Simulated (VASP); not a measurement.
# Li in VASP: single point with PBE

Aim: the single point of Li with PBE.

All numbers are computed with VASP 6.6.1; they aren't measurements. Logs are shortened: lines on timing, memory, paths and dates and some standing lists are left out, and cuts for length are marked.

### 1 The cell of the first run

The cell holds a sublattice, 1 atom: a = 4.217 Å, b = 4.217 Å, c = 2.736 Å, α = 90.10°, β = 90.10°, γ = 59.97°.

### 2 Single point, PBE

INCAR

```
SYSTEM = Li
ALGO     = Normal         ! electronic algorithm
EDIFF    = 1E-6           ! SCF threshold, eV
ENCUT    = 650            ! plane-wave cutoff, eV
GGA      = PE             ! functional
GGA_COMPAT= .False.      
ISIF     = 2              ! what is computed and relaxed
ISMEAR   = 0              ! smearing method
LASPH    = .True.         ! aspherical terms in the spheres
LCHARG   = .False.        ! write CHGCAR
LREAL    = .False.        ! projectors in reciprocal space
LWAVE    = .False.        ! write WAVECAR
NBANDS   = 8              ! bands
NELM     = 120            ! most SCF steps
PREC     = Accurate       ! precision mode
SIGMA    = 0.1            ! smearing width, eV
```

KPOINTS

```
k-points
0
Gamma
  10 10 12
  0 0 0
```

POSCAR

```
Li
1.0
    3.6526023378     -2.1076715001      0.0000000000
    3.6526023378      2.1076715001      0.0000000000
   -0.0055200247      0.0000000000      2.7356035056
Li
1
Direct
    0.6666910000      0.6666910000      0.9999840000
```

Potentials or basis: VASP PAW PBE potentials, release 64 (Li_sv).

The run is started by

```sh
> cat potpaw_PBE.64/Li_sv/POTCAR > POTCAR
> mpirun -np 1 vasp_std > vasp.out
```

OUTCAR:

```text
SYSTEM = Li
   EDIFF = 1E-6
   ENCUT = 650
   GGA = PE
   ISIF = 2
   ISMEAR = 0
   LASPH = .True.
   LREAL = .False.
   NELM = 120
   PREC = Accurate

 ion  position               nearest neighbor table
   1  0.667  0.667  1.000-

  LATTYP: Found a base centered monoclinic cell.
 ALAT       =     7.3052046756
 B/A-ratio  =     0.5770328399
 C/A-ratio  =     0.3744739807
 COS(beta)  =    -0.0020178412

  Lattice vectors:

 A1 = (   3.6526023378,  -2.1076715001,   0.0000000000)
 A2 = (   3.6526023378,   2.1076715001,   0.0000000000)
 A3 = (  -0.0055200247,   0.0000000000,   2.7356035056)

Analysis of symmetry for initial positions (statically):
=====================================================================
 Subroutine PRICEL returns:
 Original cell was already a primitive cell.

 Routine SETGRP: Setting up the symmetry group for a
 base centered monoclinic supercell.

 Subroutine GETGRP returns: Found  4 space group operations
 (whereof  2 operations were pure point group operations)
 out of a pool of  4 trial point group operations.

The static configuration has the point symmetry C_1h.
 The point group associated with its full space group is C_2h.

Analysis of symmetry for dynamics (positions and initial velocities):
=====================================================================
 Subroutine PRICEL returns:
 Original cell was already a primitive cell.

 Routine SETGRP: Setting up the symmetry group for a
 base centered monoclinic supercell.

 Subroutine GETGRP returns: Found  4 space group operations
 (whereof  2 operations were pure point group operations)
 out of a pool of  4 trial point group operations.

The dynamic configuration has the point symmetry C_1h.
 The point group associated with its full space group is C_2h.

 Subroutine INISYM returns: Found  4 space group operations
 (whereof  2 operations are pure point group operations),
 and found     1 'primitive' translations

----------------------------------------------------------------------------------------

                                     Primitive cell

  volume of cell :      42.1200

  direct lattice vectors                    reciprocal lattice vectors
     3.652602338 -2.107671500  0.000000000     0.136888704 -0.237228619  0.000276220
     3.652602338  2.107671500  0.000000000     0.136888704  0.237228619  0.000276220
    -0.005520025  0.000000000  2.735603506     0.000000000  0.000000000  0.365550051

  length of vectors
     4.217082284  4.217082284  2.735609075     0.273890510  0.273890510  0.365550051

  position of ions in fractional coordinates (direct lattice)
     0.666691000  0.666691000  0.999984000

  ion indices of the primitive-cell ions
   primitive index   ion index
                 1           1

----------------------------------------------------------------------------------------

 KPOINTS: k-points

Automatic generation of k-mesh.
 Grid dimensions read from file:
 generate k-points for:   10   10   12

 Generating k-lattice:

  Cartesian coordinates                     Fractional coordinates (reciprocal lattice)
     0.013688870 -0.023722862  0.000027622     0.100000000  0.000000000  0.000000000
     0.013688870  0.023722862  0.000027622     0.000000000  0.100000000  0.000000000
     0.000000000  0.000000000  0.030462504     0.000000000  0.000000000  0.083333333

  Length of vectors
     0.027389051  0.027389051  0.030462504

  Shift w.r.t. Gamma in fractional coordinates (k-lattice)
     0.000000000  0.000000000  0.000000000

 Subroutine IBZKPT returns following result:
 ===========================================

 Found    337 irreducible k-points:

 Following reciprocal coordinates:
            Coordinates               Weight
  0.000000  0.000000  0.000000      1.000000
  0.100000 -0.000000  0.000000      4.000000
  0.200000 -0.000000  0.000000      4.000000
  0.300000  0.000000  0.000000      4.000000
  0.400000  0.000000  0.000000      4.000000
  0.500000  0.000000  0.000000      2.000000
[... 16 lines left out ...]
  0.300000  0.300000  0.000000      2.000000
  0.400000  0.300000  0.000000      4.000000
 [... further k-points ...]
   k-points           NKPTS =    337   k-points in BZ     NKDIM =    337   number of bands    NBANDS=      8
   number of dos      NEDOS =    301   number of ions     NIONS =      1
   total plane-waves  NPLWV =  31104
   dimension x,y,z NGX =    36 NGY =   36 NGZ =   24
   dimension x,y,z NGXF=    72 NGYF=   72 NGZF=   48
   ions per type =               1
   NGX,Y,Z   is equivalent  to a cutoff of  14.19, 14.19, 14.59 a.u.
   NGXF,Y,Z  is equivalent  to a cutoff of  28.38, 28.38, 29.17 a.u.
 SYSTEM =  Li
   PREC   = accura    normal or accurate (medium, high low for compatibility)
   ISTART =      0    job   : 0-new  1-cont  2-samecut
   ICHARG =      2    charge: 1-file 2-atom 10-const
   ISPIN  =      1    spin polarized calculation?
   LNONCOLLINEAR =      F non collinear calculations
   LSORBIT =      F    spin-orbit coupling
   LASPH  =      T    aspherical Exc in radial PAW
   ENCUT  =  650.0 eV  47.77 Ry    6.91 a.u.   8.77  8.77  5.69*2*pi/ulx,y,z
   NELM   =    120;   NELMIN=  2; NELMDL= -5     # of ELM steps
   EDIFF  = 0.1E-05   stopping-criterion for ELM
   LREAL  =      F    real-space projection
   EDIFFG = 0.1E-04   stopping-criterion for IOM
   NSW    =      0    number of steps for IOM
   IBRION =     -1    ionic relax: 0-MD 1-quasi-New 2-CG
   NFREE  =      0    steps in history (QN), initial steepest desc. (CG)
   ISIF   =      2    stress and relaxation
   ISYM   =      2    0-nonsym 1-usesym 2-fastsym
   POTIM  = 0.5000    time-step for ionic-motion
   TEBEG  =    0.0;   TEEND  =   0.0 temperature during run
   PSTRESS=    0.0 pullay stress
   NELECT =       3.0000    total number of electrons
   NUPDOWN=      -1.0000    fix difference up-down
   EMIN   =  10.00;   EMAX   =-10.00  energy-range for DOS
   EFERMI =   0.00;   METHOD = LEGACY
   ISMEAR =     0;   SIGMA  =   0.10  broadening in eV -4-tet -1-fermi 0-gaus
   EFERMI_NEDOS =   21; number of points for ismear=-14 and -15
   IALGO  =     38    algorithm
   IMIX   =      4    mixing-type and parameters
     AMIX     =   0.40;   BMIX     =  1.00
     AMIX_MAG =   1.60;   BMIX_MAG =  1.00
  volume/ion in A,a.u.               =      42.12       284.24
  Fermi-wavevector in a.u.,A,eV,Ry     =   0.678608  1.282384  6.265606  0.460509
  Thomas-Fermi vector in A             =   1.756562
   LORBIT       =      0    0 simple, 1 ext, 2 COOP (PROOUT), +10 PAW based schemes
   GGA     = PE    functional components
   LHFCALC =     F    Hartree Fock is set to
   AEXX    =    0.0000 exact exchange contribution
   IVDW    =     0    specifies the selected vdW correction
   LEPSILON=     F    determine dielectric tensor
   LRPA    =     F    only Hartree local field effects (RPA)
 non-spin polarized calculation
 Gauss-broadening in eV      SIGMA  =   0.10
  energy-cutoff  :      650.00
  volume of cell :       42.12
 maximum number of plane-waves:      1609
   NGX = 17   NGY = 17   NGZ = 11

 number of electron       2.9999998 magnetization

 Free energy of the ion-electron system (eV)
  ---------------------------------------------------
  ext. energy  EPLUGINS =         0.00000000
  ---------------------------------------------------
  free energy    TOTEN  =        -1.31545615 eV

  energy without entropy =       -1.31268694  energy(sigma->0) =       -1.31407154

 E-fermi :  -0.9272     XC(G=0):  -5.4571

 val. band max:       -0.9473695252   @ k =   0.5000   0.4000   0.1667
 cond. band min:      -0.8836389893   @ k =  -0.4000  -0.4000   0.2500
 fundamental gap:      0.0637305359
 Fermi energy:        -0.9271513224

 k-point     1 :       0.0000    0.0000    0.0000
  band No.  band energies     occupation
      1     -49.0190      2.00000
      2      -3.4525      2.00000
      3       4.4094      0.00000
      4       4.4128      0.00000
      5       7.7139      0.00000
      6       7.7212      0.00000
      7       8.1748      0.00000
      8       8.5615      0.00000

 k-point     2 :       0.1000   -0.0000    0.0000
  band No.  band energies     occupation
      1     -49.0190      2.00000
      2      -3.3549      2.00000
      3       3.8370      0.00000
      4       4.1720      0.00000
      5       6.8298      0.00000
      6       8.1731      0.00000
      7       8.5871      0.00000
      8      10.0089      0.00000

 k-point     3 :       0.2000   -0.0000    0.0000
  band No.  band energies     occupation
      1     -49.0190      2.00000
      2      -3.0625      2.00000
      3       2.6127      0.00000
      4       3.7059      0.00000
      5       6.0744      0.00000
      6       9.2957      0.00000
      7       9.5393      0.00000
      8      12.2090      0.00000

 k-point     4 :       0.3000    0.0000    0.0000
  band No.  band energies     occupation
      1     -49.0189      2.00000
      2      -2.5760      2.00000
      3       1.2911      0.00000
      4       3.2846      0.00000
      5       5.5926      0.00000
      6      10.7344      0.00000
      7      10.8070      0.00000
      8      12.7088      0.00000

 k-point     5 :       0.4000    0.0000    0.0000
  band No.  band energies     occupation
      1     -49.0189      2.00000
      2      -1.9007      2.00000
      3       0.0760      0.00000
      4       3.0103      0.00000
      5       5.3181      0.00000
      6      11.9701      0.00000
      7      12.5882      0.00000
      8      12.9001      0.00000

 k-point     6 :       0.5000    0.0000    0.0000
  band No.  band energies     occupation
      1     -49.0188      2.00000
      2      -1.1977      1.99987
      3      -0.8117      0.10247
      4       2.9161      0.00000
      5       5.2283      0.00000
      6      12.6583      0.00000
      7      12.9796      0.00000
      8      14.2473      0.00000

 k-point     7 :       0.1000    0.1000    0.0000
  band No.  band energies     occupation
      1     -49.0190      2.00000
      2      -3.3550      2.00000
      3       3.8332      0.00000
      4       4.1752      0.00000
      5       6.8314      0.00000
      6       8.1778      0.00000
      7       8.5869      0.00000
      8      10.0029      0.00000
[... 133 lines left out ...]
 k-point    20 :      -0.4000    0.2000    0.0000
  band No.  band energies     occupation
      1     -49.0188      2.00000
      2      -0.8730      0.44413
      3      -0.5630      0.00000
      4       1.1745      0.00000
      5       7.4851      0.00000
      6      10.8742      0.00000
      7      12.5850      0.00000
      8      13.0375      0.00000

 k-point    21 :      -0.3000    0.2000    0.0000
  band No.  band energies     occupation
      1     -49.0188      2.00000
      2      -1.6055      2.00000
      3       0.3513      0.00000
      4       1.2725      0.00000
      5       7.4867      0.00000
      6       9.8953      0.00000
      7      12.9727      0.00000
      8      13.4864      0.00000

 k-point    22 :      -0.2000    0.2000    0.0000
  band No.  band energies     occupation
      1     -49.0188      2.00000
      2      -2.2832      2.00000
      3       1.4732      0.00000
      4       1.6481      0.00000
      5       7.2467      0.00000
      6       8.9290      0.00000
      7      12.8130      0.00000
      8      13.0108      0.00000

 k-point    23 :       0.3000    0.3000    0.0000
  band No.  band energies     occupation
      1     -49.0189      2.00000
      2      -2.5766      2.00000
      3       1.2873      0.00000
      4       3.2895      0.00000
      5       5.5984      0.00000
      6      10.7342      0.00000
      7      10.8081      0.00000
      8      12.7083      0.00000

 k-point    24 :       0.4000    0.3000    0.0000
  band No.  band energies     occupation
      1     -49.0189      2.00000
      2      -2.1885      2.00000
      3       0.7287      0.00000
      4       2.4826      0.00000
      5       6.1955      0.00000
      6      10.2566      0.00000
      7      12.7670      0.00000
      8      12.8364      0.00000

 [... further k-points ...]
[... 5 lines left out ...]
  --------------------------------------------------------------------------------------
  -------------------------------------------------------------------------------------
  Total       -1.1103913     -1.1102248      0.6904291      0.0000000      0.0000000     -0.0039042
  in kB      -42.2374954    -42.2311634     26.2628113      0.0000000      0.0000000     -0.1485079
  external PRESSURE =     -19.4019492 kB  Pullay stress =       0.0000000 kB

 VOLUME and BASIS-vectors are now :
 -----------------------------------------------------------------------------
  energy-cutoff  :      650.00
  volume of cell :       42.12
      direct lattice vectors                 reciprocal lattice vectors
     3.652602338 -2.107671500  0.000000000     0.136888704 -0.237228619  0.000276220
     3.652602338  2.107671500  0.000000000     0.136888704  0.237228619  0.000276220
    -0.005520025  0.000000000  2.735603506     0.000000000  0.000000000  0.365550051

 POSITION                                       TOTAL-FORCE (eV/Angst)
 -----------------------------------------------------------------------------------
      4.86479      0.00000      2.73556        -0.000000      0.000000      0.000000
 -----------------------------------------------------------------------------------
    total drift:                               -0.000000      0.000000     -0.000000

  FREE ENERGIE OF THE ION-ELECTRON SYSTEM (eV)
  ---------------------------------------------------
  free  energy   TOTEN  =        -1.3154561450 eV

  energy  without entropy=       -1.3126869363  energy(sigma->0) =       -1.31407154
```

Wall time 57 s (1 thread of Intel Xeon Platinum 8375C at 2.90GHz (Ice Lake), shared host); peak memory 0.23 GiB.

What came out:

```yaml
Free_energy: -1.3155 eV
Pressure: -1.9 GPa
Band_gap_on_the_k_mesh: zero (an odd number of electrons rules out a gap without spin polarisation)
```

The gap in the log of VASP goes by the Fermi energy; the results here count the filled bands.